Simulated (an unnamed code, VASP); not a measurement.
**Two plane-wave programs on Sn2Sb3**

```xyz
10
Lattice="3.7144 2.1445 7.2455 -3.7144 2.1445 7.2455 0.0000 -4.2890 7.2455" Properties=species:S:1:pos:R:3 pbc="T T T"
Sn    0.0000    0.0000   18.7792
Sn    0.0000    0.0000   13.8256
Sn    0.0000    0.0000    2.9573
Sn    0.0000    0.0000    7.9109
Sb   -1.8540   -2.1445    9.0569
Sb    2.7842   -0.5334    9.0569
Sb   -0.9302    2.6779    9.0569
Sb    1.8540    2.1445   12.6796
Sb   -2.7842    0.5334   12.6796
Sb    0.9302   -2.6779   12.6796
```

Alike in both runs: functional PBE; k mesh 3 × 3 × 3; occupations gaussian, width 0.1 eV; no spin polarisation.

The unnamed code relaxed the structure, and its values are those at the end. VASP's run is a single point on that final structure, the one shown.

|  | VASP | unnamed code |
| --- | --- | --- |
| version | VASP 6.6.1 | unnamed code |
| potentials or method | VASP PAW PBE potentials, release 64 (Sn_d, Sb) | scalar-relativistic, plane waves, PAW |
| plane-wave cutoff (eV) | 520 | 420 |
| valence electrons in the cell | 86 | 146 |

```csv
,VASP,unnamed code,unnamed code less VASP
gap on the k mesh at the Fermi level (eV),none,none,-
pressure (GPa),0.0,0.1,+0.04
rms of the force components (eV/Å),0.006,0.006,-0.0006
```

A gap of «none» marks a metal or a gap that the smearing closes. VASP's potentials hold 86 valence electrons a cell and the unnamed code's 146, so a difference there can come from the potentials and not from the codes.

Neither program's run includes spin-orbit coupling.

Run times:

- unnamed code: 62 s of wall time on 1 thread of an Intel Xeon 6975P-C (Granite Rapids), started by `dft run input.yaml --threads 1 --pin off --max-ram 2560MiB --backend cpu --events-out ev --progress --plain --runs-dir out`.

Each time is that of a single run on a shared host, so it is rough. The unnamed code's time covers its whole relaxation, of 10 steps. The unnamed code was a development build. These times show the scale of the cost.
